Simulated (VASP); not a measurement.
## Ga2SeS: single point with LDA

Ga2SeS:

```xyz
8
Lattice="3.6247 0.0000 0.0000 -1.8124 3.1391 0.0000 0.0000 0.0000 15.4839" Properties=species:S:1:pos:R:3 pbc="T T T"
Ga   -0.2000    2.0931    4.9573
Ga    2.0124    0.9931   10.5266
Ga    2.0021    1.0484   12.9332
Ga   -0.1897    2.0927    2.5507
Se    1.6138    1.0458    6.1602
Se    0.1985    2.1399    9.3237
S     0.1873    2.0885   13.9684
S     1.6250    1.0464    1.5154
```

This cell differs from its parent crystal: atoms displaced along a vibrational mode.

```
Program             : VASP 6.6.1
Task                : single point
Functional          : LDA
Potentials or basis : VASP PAW LDA potentials, release 64 (Ga_d, Se, S)
Cutoff              : 500 eV
k mesh              : 9 × 9 × 2
Occupations         : gaussian, width 0.05 eV
Spin                : no spin polarisation
```

```json
{"Pressure": "0.3 GPa", "Largest force": "0.775 eV/Å", "Band gap on the k mesh": "1.17 eV (least direct gap 1.22 eV)"}
```

Forces in eV/Å, atoms in the order of the input:
```
Ga   0.021 -0.005 -0.032
Ga  -0.020  0.763  0.135
Ga  -0.019 -0.025 -0.011
Ga   0.019  0.001  0.007
Se   0.020 -0.005  0.032
Se  -0.021 -0.752 -0.130
S   -0.008  0.039  0.006
S    0.008 -0.015 -0.006
```

Stress tensor (GPa, compression positive):
```
-0.23 -0.09  0.08
-0.09  0.77  0.85
 0.08  0.85  0.42
```

Levels at points of the mesh, in eV from the valence-band top:
```
           k point  band 35  band 36  band 37  band 38  band 39  band 40  band 41  band 42
(0.00, 0.00, 0.00)    -0.95    -0.93    -0.74     0.00     1.22     1.90     2.66     2.67
(0.00, 0.00, 0.50)    -0.94    -0.89    -0.87    -0.73     1.64     1.80     2.53     2.71
```

Wall time 31 min on 1 thread of AMD EPYC 7R13, with other jobs on the host, peak memory 0.57 GiB.

Caveat: the cell differs from its parent crystal (atoms displaced along a vibrational mode); an odd mesh through Γ misses points on the zone boundary, where band edges can lie.
